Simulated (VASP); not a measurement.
# BN (C2) in VASP: further runs

Runs on BN. Level: LDA. Tasks: single point.

All numbers are computed with VASP 6.6.1; they aren't measurements. Logs are shortened: lines on timing, memory, paths and dates and some standing lists are left out, and cuts for length are marked.

**1. The cell of the first run**

It takes space group C2 (No. 5, monoclinic). Conventional cell: a = 3.584 Å, b = 3.580 Å, c = 2.465 Å, α = 90.00°, β = 130.76°, γ = 90.00°. Within 2.0 Å of B (site symmetry 2) lie 4 N at 1.52 to 1.63 Å. Within 2.0 Å of N (site symmetry 2) lie 4 B at 1.52 to 1.63 Å.

**2. Single point, LDA (engineering shear strain xz -0.1000, normal strain along z +0.0467)**

INCAR reads:

```
SYSTEM = BN
PREC = Accurate ; ENCUT = 600
EDIFF = 1E-6 ; ISMEAR = 0
SIGMA = 0.05 ; LREAL = .False.
LASPH = .True. ; NELM = 120
ALGO = Normal ; ISIF = 2
LWAVE = .False. ; LCHARG = .True.
LELF = .True. ; LVHAR = .True.
NBANDS = 11 ; GGA_COMPAT = .False.
```

KPOINTS reads:

```
Automatic mesh
0
Gamma
  12 12 12
  0 0 0
```

POSCAR reads:

```
BN
1.0
   -0.0894998886      1.8735906675      1.7899977716
    1.7899977716     -0.0894998886      1.7899977716
    1.7004978830      1.7840907790      0.0000000000
B N
1 1
Direct
    0.0000000000      0.0000000000      0.0000000000
    0.7500000000      0.7500000000      0.7500000000
```

Potentials or basis: VASP PAW LDA potentials, release 64 (B, N).

Run with:

```bash
$ cat potpaw_LDA.64/B/POTCAR potpaw_LDA.64/N/POTCAR > POTCAR
$ mpirun -np 1 vasp_std > vasp.out
```

OUTCAR:

```text
SYSTEM = BN
   PREC = Accurate
   ENCUT = 600
   EDIFF = 1E-6
   ISMEAR = 0
   LREAL = .False.
   LASPH = .True.
   NELM = 120
   ISIF = 2

 ion  position               nearest neighbor table
   1  0.000  0.000  0.000-   2 1.52   2 1.52   2 1.63   2 1.63
   2  0.750  0.750  0.750-   1 1.52   1 1.52   1 1.63   1 1.63

  LATTYP: Found a base centered monoclinic cell.
 ALAT       =     3.5844677442
 B/A-ratio  =     0.9987523389
 C/A-ratio  =     0.6876014348
 COS(beta)  =    -0.6529365371

  Lattice vectors:

 A1 = (  -1.7899977716,   0.0894998886,  -1.7899977716)
 A2 = (  -1.7899977716,   0.0894998885,   1.7899977716)
 A3 = (   1.7004978830,   1.7840907790,   0.0000000000)

Analysis of symmetry for initial positions (statically):
=====================================================================
 Subroutine PRICEL returns:
 Original cell was already a primitive cell.

 Routine SETGRP: Setting up the symmetry group for a
 base centered monoclinic supercell.

 Subroutine GETGRP returns: Found  2 space group operations
 (whereof  2 operations were pure point group operations)
 out of a pool of  4 trial point group operations.

The static configuration has the point symmetry C_2 .

Analysis of symmetry for dynamics (positions and initial velocities):
=====================================================================
 Subroutine PRICEL returns:
 Original cell was already a primitive cell.

 Routine SETGRP: Setting up the symmetry group for a
 base centered monoclinic supercell.

 Subroutine GETGRP returns: Found  2 space group operations
 (whereof  2 operations were pure point group operations)
 out of a pool of  4 trial point group operations.

The dynamic configuration has the point symmetry C_2 .

 Subroutine INISYM returns: Found  2 space group operations
 (whereof  2 operations are pure point group operations),
 and found     1 'primitive' translations

----------------------------------------------------------------------------------------

                                     Primitive cell

  volume of cell :      11.9776

  direct lattice vectors                    reciprocal lattice vectors
    -0.089499889  1.873590668  1.789997772    -0.266623413  0.254130874  0.279329957
     1.789997772 -0.089499889  1.789997772     0.266623413 -0.254130874  0.279329957
     1.700497883  1.784090779  0.000000000     0.293374031  0.280881493 -0.279329957

  length of vectors
     2.592767680  2.533020781  2.464685164     0.462272398  0.462272398  0.492938089

  position of ions in fractional coordinates (direct lattice)
     0.000000000  0.000000000  0.000000000
     0.750000000  0.750000000  0.750000000

  ion indices of the primitive-cell ions
   primitive index   ion index
                 1           1
                 2           2

----------------------------------------------------------------------------------------

 KPOINTS: Automatic mesh

Automatic generation of k-mesh.
 Grid dimensions read from file:
 generate k-points for:   12   12   12

 Generating k-lattice:

  Cartesian coordinates                     Fractional coordinates (reciprocal lattice)
    -0.022218618  0.021177573  0.023277496     0.083333333  0.000000000 -0.000000000
     0.022218618 -0.021177573  0.023277496     0.000000000  0.083333333  0.000000000
     0.024447836  0.023406791 -0.023277496     0.000000000  0.000000000  0.083333333

  Length of vectors
     0.038522700  0.038522700  0.041078174

  Shift w.r.t. Gamma in fractional coordinates (k-lattice)
     0.000000000  0.000000000  0.000000000

 Subroutine IBZKPT returns following result:
 ===========================================

 Found    476 irreducible k-points:

 Following reciprocal coordinates:
            Coordinates               Weight
  0.000000  0.000000  0.000000      1.000000
  0.083333  0.000000  0.000000      4.000000
  0.166667 -0.000000  0.000000      4.000000
  0.250000 -0.000000 -0.000000      4.000000
  0.333333 -0.000000  0.000000      4.000000
  0.416667  0.000000  0.000000      4.000000
[... 16 lines left out ...]
  0.500000  0.166667  0.000000      4.000000
 -0.416667  0.166667  0.000000      4.000000
 [... further k-points ...]
   k-points           NKPTS =    476   k-points in BZ     NKDIM =    476   number of bands    NBANDS=     11
   number of dos      NEDOS =    301   number of ions     NIONS =      2
   total plane-waves  NPLWV =   9600
   dimension x,y,z NGX =    24 NGY =   20 NGZ =   20
   dimension x,y,z NGXF=    48 NGYF=   40 NGZF=   40
   ions per type =               1   1
   NGX,Y,Z   is equivalent  to a cutoff of  15.39, 13.13, 13.49 a.u.
   NGXF,Y,Z  is equivalent  to a cutoff of  30.78, 26.25, 26.98 a.u.
 SYSTEM =  BN
   PREC   = accura    normal or accurate (medium, high low for compatibility)
   ISTART =      0    job   : 0-new  1-cont  2-samecut
   ICHARG =      2    charge: 1-file 2-atom 10-const
   ISPIN  =      1    spin polarized calculation?
   LNONCOLLINEAR =      F non collinear calculations
   LSORBIT =      F    spin-orbit coupling
   LASPH  =      T    aspherical Exc in radial PAW
   ENCUT  =  600.0 eV  44.10 Ry    6.64 a.u.   5.18  5.06  4.92*2*pi/ulx,y,z
   NELM   =    120;   NELMIN=  2; NELMDL= -5     # of ELM steps
   EDIFF  = 0.1E-05   stopping-criterion for ELM
   LREAL  =      F    real-space projection
   EDIFFG = 0.1E-04   stopping-criterion for IOM
   NSW    =      0    number of steps for IOM
   IBRION =     -1    ionic relax: 0-MD 1-quasi-New 2-CG
   NFREE  =      0    steps in history (QN), initial steepest desc. (CG)
   ISIF   =      2    stress and relaxation
   ISYM   =      2    0-nonsym 1-usesym 2-fastsym
   POTIM  = 0.5000    time-step for ionic-motion
   TEBEG  =    0.0;   TEEND  =   0.0 temperature during run
   PSTRESS=    0.0 pullay stress
   NELECT =       8.0000    total number of electrons
   NUPDOWN=      -1.0000    fix difference up-down
   EMIN   =  10.00;   EMAX   =-10.00  energy-range for DOS
   EFERMI =   0.00;   METHOD = LEGACY
   ISMEAR =     0;   SIGMA  =   0.05  broadening in eV -4-tet -1-fermi 0-gaus
   EFERMI_NEDOS =   21; number of points for ismear=-14 and -15
   IALGO  =     38    algorithm
   IMIX   =      4    mixing-type and parameters
     AMIX     =   0.40;   BMIX     =  1.00
     AMIX_MAG =   1.60;   BMIX_MAG =  1.00
  volume/ion in A,a.u.               =       5.99        40.41
  Fermi-wavevector in a.u.,A,eV,Ry     =   1.431027  2.704249 27.862524  2.047838
  Thomas-Fermi vector in A             =   2.550808
   LORBIT       =      0    0 simple, 1 ext, 2 COOP (PROOUT), +10 PAW based schemes
   GGA     = CA    functional components
   LHFCALC =     F    Hartree Fock is set to
   AEXX    =    0.0000 exact exchange contribution
   IVDW    =     0    specifies the selected vdW correction
   LEPSILON=     F    determine dielectric tensor
   LRPA    =     F    only Hartree local field effects (RPA)
 non-spin polarized calculation
 Gauss-broadening in eV      SIGMA  =   0.05
  energy-cutoff  :      600.00
  volume of cell :       11.98
 maximum number of plane-waves:       413
 NGX is ok and might be reduce to    24

 number of electron       7.9999999 magnetization

 Free energy of the ion-electron system (eV)
  ---------------------------------------------------
  ext. energy  EPLUGINS =         0.00000000
  ---------------------------------------------------
  free energy    TOTEN  =       -19.21229516 eV

  energy without entropy =      -19.21229516  energy(sigma->0) =      -19.21229516

 E-fermi :   7.6298     XC(G=0): -13.0353

 val. band max:        7.4322770729   @ k =   0.0000   0.0000   0.0000
 cond. band min:      10.8135647939   @ k =   0.5000   0.5000   0.0000
 fundamental gap:      3.3812877211
 Fermi energy:         7.6298244740

 k-point     1 :       0.0000    0.0000    0.0000
  band No.  band energies     occupation
      1     -12.7167      2.00000
      2       6.8955      2.00000
      3       7.2643      2.00000
      4       7.4323      2.00000
      5      14.5204      0.00000
      6      14.6776      0.00000
      7      17.2657      0.00000
      8      18.7629      0.00000
      9      31.5001      0.00000
     10      33.5535      0.00000
     11      33.6148      0.00000

 k-point     2 :       0.0833    0.0000    0.0000
  band No.  band energies     occupation
      1     -12.5607      2.00000
      2       6.0413      2.00000
      3       6.9770      2.00000
      4       7.2696      2.00000
      5      14.8011      0.00000
      6      15.4036      0.00000
      7      17.4854      0.00000
      8      18.9247      0.00000
      9      31.1550      0.00000
     10      32.0475      0.00000
     11      33.7559      0.00000

 k-point     3 :       0.1667   -0.0000    0.0000
  band No.  band energies     occupation
      1     -12.0989      2.00000
      2       3.8759      2.00000
      3       6.5871      2.00000
      4       6.9435      2.00000
      5      15.3720      0.00000
      6      16.7165      0.00000
      7      18.0334      0.00000
      8      19.4528      0.00000
      9      30.2060      0.00000
     10      31.4060      0.00000
     11      32.3497      0.00000

 k-point     4 :       0.2500   -0.0000   -0.0000
  band No.  band energies     occupation
      1     -11.3550      2.00000
      2       1.4368      2.00000
      3       6.1320      2.00000
      4       6.5810      2.00000
      5      16.0413      0.00000
      6      17.5169      0.00000
      7      18.6305      0.00000
      8      20.3316      0.00000
      9      29.5901      0.00000
     10      31.2159      0.00000
     11      32.0358      0.00000

 k-point     5 :       0.3333   -0.0000    0.0000
  band No.  band energies     occupation
      1     -10.3923      2.00000
      2      -0.8579      2.00000
      3       5.7245      2.00000
      4       6.2809      2.00000
      5      16.5844      0.00000
      6      17.8207      0.00000
      7      19.0330      0.00000
      8      21.1818      0.00000
      9      29.4846      0.00000
     10      31.4818      0.00000
     11      32.8291      0.00000
[... 211 lines left out ...]
 k-point    21 :       0.3333    0.1667   -0.0000
  band No.  band energies     occupation
      1     -10.3817      2.00000
      2       0.6367      2.00000
      3       4.8487      2.00000
      4       5.1314      2.00000
      5      14.8054      0.00000
      6      18.9825      0.00000
      7      19.5549      0.00000
      8      20.6559      0.00000
      9      26.2446      0.00000
     10      33.4681      0.00000
     11      35.6297      0.00000

 k-point    22 :       0.4167    0.1667    0.0000
  band No.  band energies     occupation
      1      -9.3997      2.00000
      2      -1.3552      2.00000
      3       4.4445      2.00000
      4       4.8357      2.00000
      5      15.6092      0.00000
      6      19.2834      0.00000
      7      19.7815      0.00000
      8      20.8498      0.00000
      9      26.9288      0.00000
     10      33.1835      0.00000
     11      36.0833      0.00000

 k-point    23 :       0.5000    0.1667    0.0000
  band No.  band energies     occupation
      1      -8.5889      2.00000
      2      -2.6923      2.00000
      3       3.9437      2.00000
      4       4.7902      2.00000
      5      16.2876      0.00000
      6      19.3699      0.00000
      7      20.5025      0.00000
      8      20.9204      0.00000
      9      27.1947      0.00000
     10      32.9922      0.00000
     11      35.6375      0.00000

 k-point    24 :      -0.4167    0.1667    0.0000
  band No.  band energies     occupation
      1      -8.5678      2.00000
      2      -2.7184      2.00000
      3       3.4988      2.00000
      4       4.9930      2.00000
      5      16.8032      0.00000
      6      19.3035      0.00000
      7      20.5515      0.00000
      8      21.6289      0.00000
      9      27.2162      0.00000
     10      32.7410      0.00000
     11      33.6294      0.00000

 [... further k-points ...]

------------------------ aborting loop because EDIFF is reached ----------------------------------------

  FORCE on cell =-STRESS in cart. coord.  units (eV):
  Direction    XX          YY          ZZ          XY          YZ          ZX
  --------------------------------------------------------------------------------------
  -------------------------------------------------------------------------------------
  Total       -0.0672503     -2.2160228     -0.3879825      3.0580772      0.0000000      0.0000000
  in kB       -8.9956743   -296.4242015    -51.8981136    409.0608070      0.0000000      0.0000000
  external PRESSURE =    -119.1059965 kB  Pullay stress =       0.0000000 kB

 VOLUME and BASIS-vectors are now :
 -----------------------------------------------------------------------------
  energy-cutoff  :      600.00
  volume of cell :       11.98
      direct lattice vectors                 reciprocal lattice vectors
    -0.089499889  1.873590668  1.789997772    -0.266623413  0.254130874  0.279329957
     1.789997772 -0.089499889  1.789997772     0.266623413 -0.254130874  0.279329957
     1.700497883  1.784090779  0.000000000     0.293374031  0.280881493 -0.279329957

 POSITION                                       TOTAL-FORCE (eV/Angst)
 -----------------------------------------------------------------------------------
      0.00000      0.00000      0.00000         0.000000     -0.000000      0.091634
      2.55075      2.67614      2.68500        -0.000000      0.000000     -0.091634
 -----------------------------------------------------------------------------------
    total drift:                               -0.000001     -0.000001      0.000184

  FREE ENERGIE OF THE ION-ELECTRON SYSTEM (eV)
  ---------------------------------------------------
  free  energy   TOTEN  =       -19.2122951609 eV

  energy  without entropy=      -19.2122951609  energy(sigma->0) =      -19.21229516
```

Run time: 31 s. Hardware: 1 thread of Intel Xeon Platinum 8375C at 2.90GHz (Ice Lake), shared host; peak memory 0.18 GiB.

Results:

| Quantity | Value |
| --- | --- |
| Free energy | -19.2123 eV |
| Pressure | -11.9 GPa |
| Largest force | 0.092 eV/Å |
| Band gap on the k mesh | 3.38 eV (least direct gap 7.09 eV) |

Forces on the atoms (eV/Å):
```
B    0.000  0.000  0.092
N    0.000  0.000 -0.092
```

Caveat: the cell differs from its parent crystal (engineering shear strain xz -0.1000, normal strain along z +0.0467); the stress differs along the axes, from -30 to -1 GPa. A k mesh can miss the band edges.

(Continued in part 2 of 2.)
